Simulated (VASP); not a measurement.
# Te2Mo in VASP: single point with r2SCAN

Aim: the single point of Te2Mo with r2SCAN.

Everything below comes from runs of VASP 6.6.1. Logs are shortened: lines on timing, memory, paths and dates and some standing lists are left out, and cuts for length are marked.

**1. The cell of the first run**

The cell holds a sheet with vacuum, 3 atoms: a = 3.462 Å, b = 3.462 Å, c = 19.621 Å, α = 90.00°, β = 90.00°, γ = 120.00°.

**2. Single point, r2SCAN**

Contents of POSCAR:

```
Te2Mo
1.0
    3.4622446969      0.0000000000      0.0000000000
   -1.7311223484      2.9983918616      0.0000000000
    0.0000000000      0.0000000000     19.6206956186
Te Mo
2 1
Direct
    0.6666666667      0.3333333333      0.4077327407
    0.6666666667      0.3333333333      0.5922672593
    0.3333333333      0.6666666667      0.5000000000
```

Contents of INCAR.step1:

```
PREC = Accurate
ENCUT = 440
ISMEAR = 0
SIGMA = 0.03
LREAL = F
LASPH = T
NELM = 120
LDIPOL = T
IDIPOL = 3
DIPOL = 0.5 0.5 0.500
NBANDS = 20
GGA = PE
ALGO = Normal
EDIFF = 1E-5
LWAVE = T
LCHARG = F
GGA_COMPAT = F
NELMDL = -8
```

Contents of INCAR.step2:

```
PREC = Accurate
ENCUT = 440
EDIFF = 1E-6
ISMEAR = 0
SIGMA = 0.03
LREAL = F
LASPH = T
NELM = 120
ALGO = Normal
ISIF = 2
LWAVE = F
LCHARG = F
LDIPOL = T
IDIPOL = 3
DIPOL = 0.5 0.5 0.500
METAGGA = R2SCAN
LMIXTAU = T
NBANDS = 20
ISTART = 1
GGA_COMPAT = F
```

Contents of KPOINTS:

```
regular mesh
0
Gamma
  12 12 1
```

Potentials or basis: VASP PAW PBE potentials, release 64 (Te, Mo_sv).

Started as:

```
$ cat potpaw_PBE.64/Te/POTCAR potpaw_PBE.64/Mo_sv/POTCAR > POTCAR
$ cp INCAR.step1 INCAR
$ mpirun -np 1 vasp_std > vasp.out
$ cp INCAR.step2 INCAR
$ mpirun -np 1 vasp_std > vasp.out
```

OUTCAR:

```text
PREC = Accurate
   ENCUT = 440
   EDIFF = 1E-6
   ISMEAR = 0
   LREAL = F
   LASPH = T
   NELM = 120
   ISIF = 2
   METAGGA = R2SCAN
   ISTART = 1

 ion  position               nearest neighbor table
   1  0.667  0.333  0.408-   3 2.70   3 2.70   3 2.70   2 3.62
   2  0.667  0.333  0.592-   3 2.70   3 2.70   3 2.70   1 3.62
   3  0.333  0.667  0.500-   1 2.70   2 2.70   1 2.70   2 2.70   1 2.70   2 2.70

  LATTYP: Found a hexagonal cell.
 ALAT       =     3.4622446969
 C/A-ratio  =     5.6670447459

  Lattice vectors:

 A1 = (   3.4622446969,   0.0000000000,   0.0000000000)
 A2 = (  -1.7311223484,   2.9983918616,   0.0000000000)
 A3 = (   0.0000000000,   0.0000000000,  19.6206956186)

Analysis of symmetry for initial positions (statically):
=====================================================================
 Subroutine PRICEL returns:
 Original cell was already a primitive cell.

 Routine SETGRP: Setting up the symmetry group for a
 hexagonal supercell.

 Subroutine GETGRP returns: Found 12 space group operations
 (whereof 12 operations were pure point group operations)
 out of a pool of 24 trial point group operations.

The static configuration has the point symmetry D_3h.

Analysis of symmetry for dynamics (positions and initial velocities):
=====================================================================
 Subroutine PRICEL returns:
 Original cell was already a primitive cell.

 Routine SETGRP: Setting up the symmetry group for a
 hexagonal supercell.

 Subroutine GETGRP returns: Found 12 space group operations
 (whereof 12 operations were pure point group operations)
 out of a pool of 24 trial point group operations.

The dynamic configuration has the point symmetry D_3h.

 Subroutine INISYM returns: Found 12 space group operations
 (whereof 12 operations are pure point group operations),
 and found     1 'primitive' translations

----------------------------------------------------------------------------------------

                                     Primitive cell

  volume of cell :     203.6857

  direct lattice vectors                    reciprocal lattice vectors
     3.462244697  0.000000000  0.000000000     0.288829961  0.166756056  0.000000000
    -1.731122348  2.998391862  0.000000000     0.000000000  0.333512111  0.000000000
     0.000000000  0.000000000 19.620695619     0.000000000  0.000000000  0.050966593

  length of vectors
     3.462244697  3.462244697 19.620695619     0.333512111  0.333512111  0.050966593

  position of ions in fractional coordinates (direct lattice)
     0.666666667  0.333333333  0.407732741
     0.666666667  0.333333333  0.592267259
     0.333333333  0.666666667  0.500000000

  ion indices of the primitive-cell ions
   primitive index   ion index
                 1           1
                 2           2
                 3           3

----------------------------------------------------------------------------------------

 KPOINTS: regular mesh

Automatic generation of k-mesh.
 Grid dimensions read from file:
 generate k-points for:   12   12    1

 Generating k-lattice:

  Cartesian coordinates                     Fractional coordinates (reciprocal lattice)
     0.024069163  0.013896338  0.000000000     0.083333333 -0.000000000  0.000000000
     0.000000000  0.027792676  0.000000000     0.000000000  0.083333333  0.000000000
     0.000000000  0.000000000  0.050966593     0.000000000  0.000000000  1.000000000

  Length of vectors
     0.027792676  0.027792676  0.050966593

  Shift w.r.t. Gamma in fractional coordinates (k-lattice)
     0.000000000  0.000000000  0.000000000

 Subroutine IBZKPT returns following result:
 ===========================================

 Found     19 irreducible k-points:

 Following reciprocal coordinates:
            Coordinates               Weight
  0.000000  0.000000  0.000000      1.000000
  0.083333  0.000000  0.000000      6.000000
  0.166667  0.000000  0.000000      6.000000
  0.250000  0.000000  0.000000      6.000000
  0.333333  0.000000  0.000000      6.000000
  0.416667  0.000000  0.000000      6.000000
[... 11 lines left out ...]
  0.333333  0.250000  0.000000     12.000000
  0.333333  0.333333  0.000000      2.000000
   k-points           NKPTS =     19   k-points in BZ     NKDIM =     19   number of bands    NBANDS=     20
   number of dos      NEDOS =    301   number of ions     NIONS =      3
   total plane-waves  NPLWV =  80640
   dimension x,y,z NGX =    24 NGY =   24 NGZ =  140
   dimension x,y,z NGXF=    48 NGYF=   48 NGZF=  280
   ions per type =               2   1
   NGX,Y,Z   is equivalent  to a cutoff of  11.52, 11.52, 11.86 a.u.
   NGXF,Y,Z  is equivalent  to a cutoff of  23.05, 23.05, 23.72 a.u.
 SYSTEM =  unknown system
   PREC   = accura    normal or accurate (medium, high low for compatibility)
   ISTART =      1    job   : 0-new  1-cont  2-samecut
   ICHARG =      0    charge: 1-file 2-atom 10-const
   ISPIN  =      1    spin polarized calculation?
   LNONCOLLINEAR =      F non collinear calculations
   LSORBIT =      F    spin-orbit coupling
   LASPH  =      T    aspherical Exc in radial PAW
   ENCUT  =  440.0 eV  32.34 Ry    5.69 a.u.   5.92  5.92 33.56*2*pi/ulx,y,z
   NELM   =    120;   NELMIN=  2; NELMDL=  0     # of ELM steps
   EDIFF  = 0.1E-05   stopping-criterion for ELM
   LREAL  =      F    real-space projection
   EDIFFG = 0.1E-04   stopping-criterion for IOM
   NSW    =      0    number of steps for IOM
   IBRION =     -1    ionic relax: 0-MD 1-quasi-New 2-CG
   NFREE  =      0    steps in history (QN), initial steepest desc. (CG)
   ISIF   =      2    stress and relaxation
   ISYM   =      2    0-nonsym 1-usesym 2-fastsym
   POTIM  = 0.5000    time-step for ionic-motion
   TEBEG  =    0.0;   TEEND  =   0.0 temperature during run
   PSTRESS=    0.0 pullay stress
   NELECT =      26.0000    total number of electrons
   NUPDOWN=      -1.0000    fix difference up-down
   EMIN   =  10.00;   EMAX   =-10.00  energy-range for DOS
   EFERMI =   0.00;   METHOD = LEGACY
   ISMEAR =     0;   SIGMA  =   0.03  broadening in eV -4-tet -1-fermi 0-gaus
   EFERMI_NEDOS =   21; number of points for ismear=-14 and -15
   IALGO  =     38    algorithm
   IMIX   =      4    mixing-type and parameters
     AMIX     =   0.40;   BMIX     =  1.00
     AMIX_MAG =   1.60;   BMIX_MAG =  1.00
  volume/ion in A,a.u.               =      67.90       458.18
  Fermi-wavevector in a.u.,A,eV,Ry     =   0.824288  1.557679  9.244493  0.679451
  Thomas-Fermi vector in A             =   1.935947
   LORBIT       =      0    0 simple, 1 ext, 2 COOP (PROOUT), +10 PAW based schemes
   METAGGA = R2SCAN    functional components
   LHFCALC =     F    Hartree Fock is set to
   AEXX    =    0.0000 exact exchange contribution
   IVDW    =     0    specifies the selected vdW correction
   LEPSILON=     F    determine dielectric tensor
   LRPA    =     F    only Hartree local field effects (RPA)
 non-spin polarized calculation
 Gauss-broadening in eV      SIGMA  =   0.03
  energy-cutoff  :      440.00
  volume of cell :      203.69
 maximum number of plane-waves:      4296
 NGX is ok and might be reduce to    24

 dipolmoment           0.000000      0.000000      0.000000 electrons x Angstroem

 number of electron      26.0000005 magnetization

 dipolmoment           0.000000      0.000000     -0.000000 electrons x Angstroem

 Free energy of the ion-electron system (eV)
  ---------------------------------------------------
  ext. energy  EPLUGINS =         0.00000000
  ---------------------------------------------------
  free energy    TOTEN  =       -77.70301782 eV

  energy without entropy =      -77.70301782  energy(sigma->0) =      -77.70301782

 E-fermi :   0.0747     XC(G=0):  -4.4037

 val. band max:       -0.2316318307   @ k =   0.3333   0.3333   0.0000
 cond. band min:       1.1329045498   @ k =   0.3333   0.3333   0.0000
 fundamental gap:      1.3645363805
 Fermi energy:         0.0746814841

 k-point     1 :       0.0000    0.0000    0.0000
  band No.  band energies     occupation
      1     -62.7944      2.00000
      2     -36.2797      2.00000
      3     -36.1031      2.00000
      4     -36.1031      2.00000
      5     -13.6834      2.00000
      6     -12.6497      2.00000
[... 12 lines left out ...]
     19       4.8047      0.00000
     20       5.3849      0.00000

 k-point     2 :       0.0833    0.0000    0.0000
  band No.  band energies     occupation
      1     -62.7934      2.00000
      2     -36.2771      2.00000
      3     -36.1146      2.00000
      4     -36.1057      2.00000
      5     -13.5731      2.00000
      6     -12.5727      2.00000
[... 12 lines left out ...]
     19       4.9278      0.00000
     20       5.5173      0.00000

 k-point     3 :       0.1667    0.0000    0.0000
  band No.  band energies     occupation
      1     -62.7908      2.00000
      2     -36.2699      2.00000
      3     -36.1460      2.00000
      4     -36.1130      2.00000
      5     -13.2517      2.00000
      6     -12.3486      2.00000
[... 12 lines left out ...]
     19       5.2878      0.00000
     20       5.8381      0.00000

 k-point     4 :       0.2500    0.0000    0.0000
  band No.  band energies     occupation
      1     -62.7873      2.00000
      2     -36.2601      2.00000
      3     -36.1886      2.00000
      4     -36.1229      2.00000
      5     -12.7508      2.00000
      6     -12.0016      2.00000
[... 314 lines left out ...]
 k-point    18 :       0.3333    0.2500    0.0000
  band No.  band energies     occupation
      1     -62.7790      2.00000
      2     -36.2439      2.00000
      3     -36.2369      2.00000
      4     -36.1912      2.00000
      5     -11.0644      2.00000
      6     -10.8622      2.00000
[... 12 lines left out ...]
     19       6.1932      0.00000
     20       7.4199      0.00000

 k-point    19 :       0.3333    0.3333    0.0000
  band No.  band energies     occupation
      1     -62.7786      2.00000
      2     -36.2356      2.00000
      3     -36.2319      2.00000
      4     -36.2102      2.00000
      5     -10.9429      2.00000
      6     -10.7774      2.00000
[... 12 lines left out ...]
     19       5.3228      0.00000
     20       7.6241      0.00000

------------------------ aborting loop because EDIFF is reached ----------------------------------------

 vacuum level on the upper side and lower side of the slab       (xc-potential included)        -0.004        -0.004

  FORCE on cell =-STRESS in cart. coord.  units (eV):
  Direction    XX          YY          ZZ          XY          YZ          ZX
  --------------------------------------------------------------------------------------
  -------------------------------------------------------------------------------------
  Total        2.5009738      2.5009738      0.8894947      0.0000000     -0.0000000     -0.0000000
  in kB       19.6724828     19.6724828      6.9967021      0.0000000     -0.0000000     -0.0000000
  external PRESSURE =      15.4472225 kB  Pullay stress =       0.0000000 kB

 VOLUME and BASIS-vectors are now :
 -----------------------------------------------------------------------------
  energy-cutoff  :      440.00
  volume of cell :      203.69
      direct lattice vectors                 reciprocal lattice vectors
     3.462244697  0.000000000  0.000000000     0.288829961  0.166756056  0.000000000
    -1.731122348  2.998391862  0.000000000     0.000000000  0.333512111  0.000000000
     0.000000000  0.000000000 19.620695619     0.000000000  0.000000000  0.050966593

 POSITION                                       TOTAL-FORCE (eV/Angst)
 -----------------------------------------------------------------------------------
      1.73112      0.99946      8.00000         0.000000      0.000000     -0.257310
      1.73112      0.99946     11.62070         0.000000     -0.000000      0.257310
     -0.00000      1.99893      9.81035        -0.000000      0.000000      0.000000
 -----------------------------------------------------------------------------------
    total drift:                                0.000000     -0.000000     -0.000000

  FREE ENERGIE OF THE ION-ELECTRON SYSTEM (eV)
  ---------------------------------------------------
  free  energy   TOTEN  =       -77.7030178232 eV

  energy  without entropy=      -77.7030178232  energy(sigma->0) =      -77.70301782

 vacuum level on the upper side and lower side of the slab         4.755         4.755
```

It took 4.2 min on 1 thread of Intel Xeon 8481C, shared host; peak memory 0.32 GiB.

What came out:

| Item | Value |
| --- | --- |
| Free energy | -77.7030 eV |
| Largest force | 0.257 eV/Å |
| Band gap on the k mesh | 1.36 eV |

Forces on the atoms (eV/Å):
```
Te   0.000  0.000 -0.257
Te   0.000  0.000  0.257
Mo   0.000  0.000  0.000
```

Caveat: the PAW data sets were made with another functional, which shifts forces and pressure a little; spin-orbit coupling is left out, which moves the levels of the heavy elements.
